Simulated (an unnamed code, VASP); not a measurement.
BiTe: VASP beside the unnamed code

```
CELL_PARAMETERS angstrom
0.00000 3.23500 3.23500
3.23500 0.00000 3.23500
3.23500 3.23500 0.00000
ATOMIC_POSITIONS crystal
Bi 0.00000 0.00000 0.00000
Te 0.51739 0.48261 0.51739
```

Change from the starting cell: all Te atoms moved +0.113 Å, as atom 2 along Cartesian [0 1 0].

Alike in both runs: task single point; functional PBEsol; k mesh 14 × 14 × 14; occupations gaussian, width 0.15 eV; no spin polarisation.

|  | VASP | unnamed code |
| --- | --- | --- |
| version | VASP 6.6.1 | unnamed code |
| potentials or method | VASP PAW PBE potentials, release 64 (Bi_d, Te) | scalar-relativistic, plane waves, PAW |
| plane-wave cutoff (eV) | 520 | 420 |
| valence electrons in the cell | 21 | 31 |

The unnamed code gave:

| Property | Result |
| --- | --- |
| gap on the k mesh at the Fermi level (eV) | none |
| pressure (GPa) | -1.5 |
| traceless stress, the component that is largest in VASP (GPa) | 0.20 |
| rms of the force components (eV/Å) | 0.152 |

Problem. Estimate VASP's values.

Solution. gap on the k mesh at the Fermi level (eV): none; pressure (GPa): -1.5; traceless stress, the component that is largest in VASP (GPa): 0.20; rms of the force components (eV/Å): 0.153.

VASP's potentials were made for PBE, not for PBEsol. Atom by atom the forces differ by 0.001 eV/Å (rms over components). A gap of «none» marks a metal or a gap that the smearing closes. VASP's potentials hold 21 valence electrons a cell and the unnamed code's 31, so a difference there can come from the potentials and not from the codes.

Neither program's run includes spin-orbit coupling.

How long it took:

|  | VASP | unnamed code |
| --- | --- | --- |
| wall time | not given | 28 s |
| run on | 1 core | 1 thread |
| processor | Intel Xeon Platinum 8259CL (Skylake/Cascade Lake) | Intel Xeon Platinum 8259CL (Skylake/Cascade Lake) |
| launch command | `mpirun -np 1 vasp_std > vasp.out` | `dft run input.yaml --threads 1 --pin off --max-ram 2560MiB --backend cpu --events-out ev --progress --plain --runs-dir out` |

Each time is that of a single run on a host shared with other jobs, which can slow it. A time includes anything else that the run computed. The unnamed code was a development build. These times show the scale of the cost.
